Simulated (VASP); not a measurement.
# Mg2Si (Fm-3m) in VASP: notebook

The runs below take Mg2Si through single point, with PBE, PBE+D4.

All numbers are computed with VASP 6.6.1; they aren't measurements. Logs are shortened: lines on timing, memory, paths and dates and some standing lists are left out, and cuts for length are marked.

### 1 The cell of the first run

The structure is cubic, space group Fm-3m (No. 225). Conventional cell: a = 6.338 Å, b = 6.338 Å, c = 6.338 Å, α = 90.00°, β = 90.00°, γ = 90.00°. Mg (site symmetry -43m) has 4 Si at 2.74 Å and 6 Mg at 3.17 Å within 3.6 Å. Within 3.6 Å of Si (site symmetry m-3m) lie 8 Mg at 2.74 Å.

### 2 Single point, PBE

Input file INCAR:

```
SYSTEM = Mg2Si
PREC = Accurate
ENCUT = 600
EDIFF = 1E-6
ISMEAR = 0
SIGMA = 0.01
LREAL = .FALSE.
LASPH = .TRUE.
NELM = 120
ALGO = Normal
ISIF = 2
LWAVE = .FALSE.
LCHARG = .FALSE.
GGA = PE
NBANDS = 11
GGA_COMPAT = .FALSE.
```

Input file KPOINTS:

```
Automatic mesh
0
G
  6 6 6
  0 0 0
```

Input file POSCAR:

```
Mg2Si
1.0
    0.0000000000      3.1689705500      3.1689705500
    3.1689705500      0.0000000000      3.1689705500
    3.1689705500      3.1689705500      0.0000000000
Mg Si
2 1
Direct
    0.2500000000      0.2500000000      0.2500000000
    0.7500000000      0.7500000000      0.7500000000
    0.0000000000      0.0000000000      0.0000000000
```

Potentials or basis: VASP PAW PBE potentials, release 64 (Mg, Si).

The run is started by

```
$ cat potpaw_PBE.64/Mg/POTCAR potpaw_PBE.64/Si/POTCAR > POTCAR
$ mpirun -np 1 vasp_std > vasp.out
```

OUTCAR:

```text
SYSTEM = Mg2Si
   PREC = Accurate
   ENCUT = 600
   EDIFF = 1E-6
   ISMEAR = 0
   LREAL = .FALSE.
   LASPH = .TRUE.
   NELM = 120
   ISIF = 2
   GGA = PE

 ion  position               nearest neighbor table
   1  0.250  0.250  0.250-   3 2.74   3 2.74   3 2.74   3 2.74   2 3.17   2 3.17   2 3.17   2 3.17
                             2 3.17   2 3.17
   2  0.750  0.750  0.750-   3 2.74   3 2.74   3 2.74   3 2.74   1 3.17   1 3.17   1 3.17   1 3.17
                             1 3.17   1 3.17
   3  0.000  0.000  0.000-   2 2.74   2 2.74   2 2.74   1 2.74   1 2.74   1 2.74   2 2.74   1 2.74

  LATTYP: Found a face centered cubic cell.
 ALAT       =     6.3379411000

  Lattice vectors:

 A1 = (   0.0000000000,   3.1689705500,   3.1689705500)
 A2 = (   3.1689705500,   0.0000000000,   3.1689705500)
 A3 = (   3.1689705500,   3.1689705500,   0.0000000000)

Analysis of symmetry for initial positions (statically):
=====================================================================
 Subroutine PRICEL returns:
 Original cell was already a primitive cell.

 Routine SETGRP: Setting up the symmetry group for a
 face centered cubic supercell.

 Subroutine GETGRP returns: Found 48 space group operations
 (whereof 48 operations were pure point group operations)
 out of a pool of 48 trial point group operations.

The static configuration has the point symmetry O_h .

Analysis of symmetry for dynamics (positions and initial velocities):
=====================================================================
 Subroutine PRICEL returns:
 Original cell was already a primitive cell.

 Routine SETGRP: Setting up the symmetry group for a
 face centered cubic supercell.

 Subroutine GETGRP returns: Found 48 space group operations
 (whereof 48 operations were pure point group operations)
 out of a pool of 48 trial point group operations.

The dynamic configuration has the point symmetry O_h .

 Subroutine INISYM returns: Found 48 space group operations
 (whereof 48 operations are pure point group operations),
 and found     1 'primitive' translations

----------------------------------------------------------------------------------------

                                     Primitive cell

  volume of cell :      63.6480

  direct lattice vectors                    reciprocal lattice vectors
     0.000000000  3.168970550  3.168970550    -0.157779945  0.157779945  0.157779945
     3.168970550  0.000000000  3.168970550     0.157779945 -0.157779945  0.157779945
     3.168970550  3.168970550  0.000000000     0.157779945  0.157779945 -0.157779945

  length of vectors
     4.481601131  4.481601131  4.481601131     0.273282882  0.273282882  0.273282882

  position of ions in fractional coordinates (direct lattice)
     0.250000000  0.250000000  0.250000000
     0.750000000  0.750000000  0.750000000
     0.000000000  0.000000000  0.000000000

  ion indices of the primitive-cell ions
   primitive index   ion index
                 1           1
                 2           2
                 3           3

----------------------------------------------------------------------------------------

 KPOINTS: Automatic mesh

Automatic generation of k-mesh.
 Grid dimensions read from file:
 generate k-points for:    6    6    6

 Generating k-lattice:

  Cartesian coordinates                     Fractional coordinates (reciprocal lattice)
    -0.026296658  0.026296658  0.026296658     0.166666667  0.000000000  0.000000000
     0.026296658 -0.026296658  0.026296658     0.000000000  0.166666667  0.000000000
     0.026296658  0.026296658 -0.026296658     0.000000000  0.000000000  0.166666667

  Length of vectors
     0.045547147  0.045547147  0.045547147

  Shift w.r.t. Gamma in fractional coordinates (k-lattice)
     0.000000000  0.000000000  0.000000000

 Subroutine IBZKPT returns following result:
 ===========================================

 Found     16 irreducible k-points:

 Following reciprocal coordinates:
            Coordinates               Weight
  0.000000  0.000000  0.000000      1.000000
  0.166667  0.000000  0.000000      8.000000
  0.333333  0.000000  0.000000      8.000000
  0.500000  0.000000  0.000000      4.000000
  0.166667  0.166667  0.000000      6.000000
  0.333333  0.166667  0.000000     24.000000
[... 8 lines left out ...]
 -0.333333  0.333333  0.166667     24.000000
 -0.333333  0.500000  0.166667     12.000000
   k-points           NKPTS =     16   k-points in BZ     NKDIM =     16   number of bands    NBANDS=     11
   number of dos      NEDOS =    301   number of ions     NIONS =      3
   total plane-waves  NPLWV =  46656
   dimension x,y,z NGX =    36 NGY =   36 NGZ =   36
   dimension x,y,z NGXF=    72 NGYF=   72 NGZF=   72
   ions per type =               2   1
   NGX,Y,Z   is equivalent  to a cutoff of  13.35, 13.35, 13.35 a.u.
   NGXF,Y,Z  is equivalent  to a cutoff of  26.71, 26.71, 26.71 a.u.
 SYSTEM =  Mg2Si
   PREC   = accura    normal or accurate (medium, high low for compatibility)
   ISTART =      0    job   : 0-new  1-cont  2-samecut
   ICHARG =      2    charge: 1-file 2-atom 10-const
   ISPIN  =      1    spin polarized calculation?
   LNONCOLLINEAR =      F non collinear calculations
   LSORBIT =      F    spin-orbit coupling
   LASPH  =      T    aspherical Exc in radial PAW
   ENCUT  =  600.0 eV  44.10 Ry    6.64 a.u.   8.95  8.95  8.95*2*pi/ulx,y,z
   NELM   =    120;   NELMIN=  2; NELMDL= -5     # of ELM steps
   EDIFF  = 0.1E-05   stopping-criterion for ELM
   LREAL  =      F    real-space projection
   EDIFFG = 0.1E-04   stopping-criterion for IOM
   NSW    =      0    number of steps for IOM
   IBRION =     -1    ionic relax: 0-MD 1-quasi-New 2-CG
   NFREE  =      0    steps in history (QN), initial steepest desc. (CG)
   ISIF   =      2    stress and relaxation
   ISYM   =      2    0-nonsym 1-usesym 2-fastsym
   POTIM  = 0.5000    time-step for ionic-motion
   TEBEG  =    0.0;   TEEND  =   0.0 temperature during run
   PSTRESS=    0.0 pullay stress
   NELECT =       8.0000    total number of electrons
   NUPDOWN=      -1.0000    fix difference up-down
   EMIN   =  10.00;   EMAX   =-10.00  energy-range for DOS
   EFERMI =   0.00;   METHOD = LEGACY
   ISMEAR =     0;   SIGMA  =   0.01  broadening in eV -4-tet -1-fermi 0-gaus
   EFERMI_NEDOS =   21; number of points for ismear=-14 and -15
   IALGO  =     38    algorithm
   IMIX   =      4    mixing-type and parameters
     AMIX     =   0.40;   BMIX     =  1.00
     AMIX_MAG =   1.60;   BMIX_MAG =  1.00
  volume/ion in A,a.u.               =      21.22       143.17
  Fermi-wavevector in a.u.,A,eV,Ry     =   0.820056  1.549680  9.149798  0.672491
  Thomas-Fermi vector in A             =   1.930970
   LORBIT       =      0    0 simple, 1 ext, 2 COOP (PROOUT), +10 PAW based schemes
   GGA     = PE    functional components
   LHFCALC =     F    Hartree Fock is set to
   AEXX    =    0.0000 exact exchange contribution
   IVDW    =     0    specifies the selected vdW correction
   LEPSILON=     F    determine dielectric tensor
   LRPA    =     F    only Hartree local field effects (RPA)
 non-spin polarized calculation
 Gauss-broadening in eV      SIGMA  =   0.01
  energy-cutoff  :      600.00
  volume of cell :       63.65
 maximum number of plane-waves:      2158
   NGX = 17   NGY = 17   NGZ = 17

 number of electron       8.0000000 magnetization

 Free energy of the ion-electron system (eV)
  ---------------------------------------------------
  ext. energy  EPLUGINS =         0.00000000
  ---------------------------------------------------
  free energy    TOTEN  =        -8.89485787 eV

  energy without entropy =       -8.89485787  energy(sigma->0) =       -8.89485787

 E-fermi :   3.6969     XC(G=0):  -8.8072

 val. band max:        3.6426322303   @ k =   0.0000   0.0000   0.0000
 cond. band min:       3.8363232198   @ k =   0.5000   0.5000   0.0000
 fundamental gap:      0.1936909895
 Fermi energy:         3.6968926635

 k-point     1 :       0.0000    0.0000    0.0000
  band No.  band energies     occupation
      1      -5.4964      2.00000
      2       3.6426      2.00000
      3       3.6426      2.00000
      4       3.6426      2.00000
      5       5.5547      0.00000
      6       6.2131      0.00000
      7       6.2131      0.00000
      8       6.2131      0.00000
      9       9.2878      0.00000
     10       9.2878      0.00000
     11      10.1747      0.00000

 k-point     2 :       0.1667    0.0000    0.0000
  band No.  band energies     occupation
      1      -5.2477      2.00000
      2       1.9357      2.00000
      3       3.3946      2.00000
      4       3.3946      2.00000
      5       5.5873      0.00000
      6       6.6182      0.00000
      7       6.6182      0.00000
      8       7.4886      0.00000
      9       8.5362      0.00000
     10       8.5362      0.00000
     11      10.2159      0.00000

 k-point     3 :       0.3333    0.0000    0.0000
  band No.  band energies     occupation
      1      -4.5842      2.00000
      2      -0.1204      2.00000
      3       3.0618      2.00000
      4       3.0618      2.00000
      5       5.1048      0.00000
      6       6.4593      0.00000
      7       6.4593      0.00000
      8       8.8706      0.00000
      9       9.4269      0.00000
     10       9.4269      0.00000
     11      10.2806      0.00000

 k-point     4 :       0.5000    0.0000    0.0000
  band No.  band energies     occupation
      1      -4.0586      2.00000
      2      -1.1366      2.00000
      3       2.9387      2.00000
      4       2.9387      2.00000
      5       4.9234      0.00000
      6       6.1940      0.00000
      7       6.1940      0.00000
      8       8.6643      0.00000
      9      11.6507      0.00000
     10      11.6507      0.00000
     11      11.8815      0.00000

 k-point     5 :       0.1667    0.1667    0.0000
  band No.  band energies     occupation
      1      -5.1641      2.00000
      2       2.1807      2.00000
      3       2.8735      2.00000
      4       2.8735      2.00000
      5       5.4180      0.00000
      6       6.4060      0.00000
      7       7.4362      0.00000
      8       7.4362      0.00000
      9       7.9364      0.00000
     10       9.6927      0.00000
     11      11.6095      0.00000
[... 99 lines left out ...]
 k-point    13 :       0.5000    0.5000    0.0000
  band No.  band energies     occupation
      1      -3.4962      2.00000
      2      -0.8057      2.00000
      3       1.6889      2.00000
      4       1.6889      2.00000
      5       3.8363      0.00000
      6       4.0558      0.00000
      7      11.6035      0.00000
      8      11.6035      0.00000
      9      12.0634      0.00000
     10      12.0634      0.00000
     11      12.5421      0.00000

 k-point    14 :       0.5000    0.3333    0.1667
  band No.  band energies     occupation
      1      -4.0526      2.00000
      2       0.0039      2.00000
      3       0.9899      2.00000
      4       2.0491      2.00000
      5       5.8774      0.00000
      6       6.0928      0.00000
      7       6.9278      0.00000
      8       9.3906      0.00000
      9       9.8597      0.00000
     10      11.4530      0.00000
     11      13.0371      0.00000

 k-point    15 :      -0.3333    0.3333    0.1667
  band No.  band energies     occupation
      1      -3.6360      2.00000
      2      -0.4670      2.00000
      3       0.5661      2.00000
      4       1.6731      2.00000
      5       5.9168      0.00000
      6       6.4219      0.00000
      7       8.0568      0.00000
      8       8.6157      0.00000
      9       9.5986      0.00000
     10      11.7701      0.00000
     11      12.7131      0.00000

 k-point    16 :      -0.3333    0.5000    0.1667
  band No.  band energies     occupation
      1      -3.4597      2.00000
      2      -0.4287      2.00000
      3       0.6390      2.00000
      4       1.1079      2.00000
      5       5.3810      0.00000
      6       5.7799      0.00000
      7       8.6979      0.00000
      8       8.8251      0.00000
      9      11.8595      0.00000
     10      12.1075      0.00000
     11      12.4011      0.00000

------------------------ aborting loop because EDIFF is reached ----------------------------------------

  FORCE on cell =-STRESS in cart. coord.  units (eV):
  Direction    XX          YY          ZZ          XY          YZ          ZX
  --------------------------------------------------------------------------------------
  -------------------------------------------------------------------------------------
  Total        0.2231015      0.2231015      0.2231015     -0.0000000     -0.0000000      0.0000000
  in kB        5.6160182      5.6160182      5.6160182     -0.0000000     -0.0000000      0.0000000
  external PRESSURE =       5.6160182 kB  Pullay stress =       0.0000000 kB

 VOLUME and BASIS-vectors are now :
 -----------------------------------------------------------------------------
  energy-cutoff  :      600.00
  volume of cell :       63.65
      direct lattice vectors                 reciprocal lattice vectors
     0.000000000  3.168970550  3.168970550    -0.157779945  0.157779945  0.157779945
     3.168970550  0.000000000  3.168970550     0.157779945 -0.157779945  0.157779945
     3.168970550  3.168970550  0.000000000     0.157779945  0.157779945 -0.157779945

 POSITION                                       TOTAL-FORCE (eV/Angst)
 -----------------------------------------------------------------------------------
      1.58449      1.58449      1.58449        -0.000000      0.000000     -0.000000
      4.75346      4.75346      4.75346         0.000000     -0.000000      0.000000
      0.00000      0.00000      0.00000        -0.000000     -0.000000      0.000000
 -----------------------------------------------------------------------------------
    total drift:                               -0.000000     -0.000000     -0.000000

  FREE ENERGIE OF THE ION-ELECTRON SYSTEM (eV)
  ---------------------------------------------------
  free  energy   TOTEN  =        -8.8948578702 eV

  energy  without entropy=       -8.8948578702  energy(sigma->0) =       -8.89485787
```

It took 11 s on 1 thread of Intel Xeon 8259CL, shared host; peak memory 0.21 GiB.

What came out:

```yaml
Free_energy: -8.8949 eV
Pressure: 0.6 GPa
Band_gap_on_the_k_mesh: 0.19 eV (least direct gap 1.91 eV)
```

Caveat: semilocal functionals underestimate gaps, and a narrow one can read as zero. A k mesh can miss the band edges.

[end of part 1 of 3]
